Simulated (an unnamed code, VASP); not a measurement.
Two plane-wave programs on Ru

File POSCAR:

```
Ru
1.0
    0.0000000000      1.9150000000      1.9150000000
    1.9150000000      0.0000000000      1.9150000000
    1.9150000000      1.9150000000      0.0000000000
Ru
1
Direct
    0.0000000000      0.0000000000      0.0000000000
```

The input INCAR.step1:

```
SYSTEM = Ru
ALGO = Normal
EDIFF = 1E-5
ENCUT = 620
GGA = PE
GGA_COMPAT = .False.
ISMEAR = 0
LASPH = .True.
LCHARG = .False.
LREAL = .False.
LWAVE = .True.
NBANDS = 14
NELM = 120
PREC = Accurate
SIGMA = 0.1
```

The input INCAR.step2:

```
SYSTEM = Ru
ALGO = Normal
EDIFF = 1E-6
ENCUT = 620
GGA_COMPAT = .False.
ISIF = 2
ISMEAR = 0
ISTART = 1
LASPH = .True.
LCHARG = .True.
LELF = .True.
LMIXTAU = .True.
LREAL = .False.
LVHAR = .True.
LWAVE = .False.
METAGGA = R2SCAN
NBANDS = 14
NELM = 120
PREC = Accurate
SIGMA = 0.1
```

The input KPOINTS:

```
k-points
0
Gamma
  8 8 8
  0 0 0
```

Input for the unnamed code:

```yaml
crystal:
  lattice:
    - [0.0, 1.915, 1.915]
    - [1.915, 0.0, 1.915]
    - [1.915, 1.915, 0.0]
  atoms:
    - { symbol: Ru, position: [0.0, 0.0, 0.0] }
basis:
  ecutwfc: 500
kpoints:
  mp_grid: { grid: [8, 8, 8] }
hamiltonian:
  xc: r2scan
scf:
  occupations: { method: gaussian, width: 0.1 }
output:
  forces: true
  stress: true
  eigenvalues: true
```

Alike in both runs: task single point; functional r2SCAN; k mesh 8 × 8 × 8; occupations gaussian, width 0.1 eV; no spin polarisation.

|  | VASP | unnamed code |
| --- | --- | --- |
| version | VASP 6.6.1 | unnamed code |
| potentials or method | VASP PAW PBE potentials, release 64 (Ru_sv) | scalar-relativistic, plane waves, PAW |
| plane-wave cutoff (eV) | 620 | 500 |
| valence electrons in the cell | 16 | 16 |

```csv
,VASP,unnamed code,unnamed code less VASP
gap on the k mesh at the Fermi level (eV),none,none,-
pressure (GPa),-11.7,-11.7,-0.09
```

VASP's potentials were made for PBE, not for r2SCAN. A gap of «none» marks a metal or a gap that the smearing closes.

Cost of the runs:

- unnamed code: 1.1 s of wall time on 1 thread (processor not recorded), started by `dft run input.yaml --threads 1 --pin off --max-ram 1228MiB --backend cpu --events-out ev --progress --plain --runs-dir out`.

Each time is that of a single run on a host shared with other jobs, which can slow it. A time includes anything else that the run computed. The unnamed code was a development build.
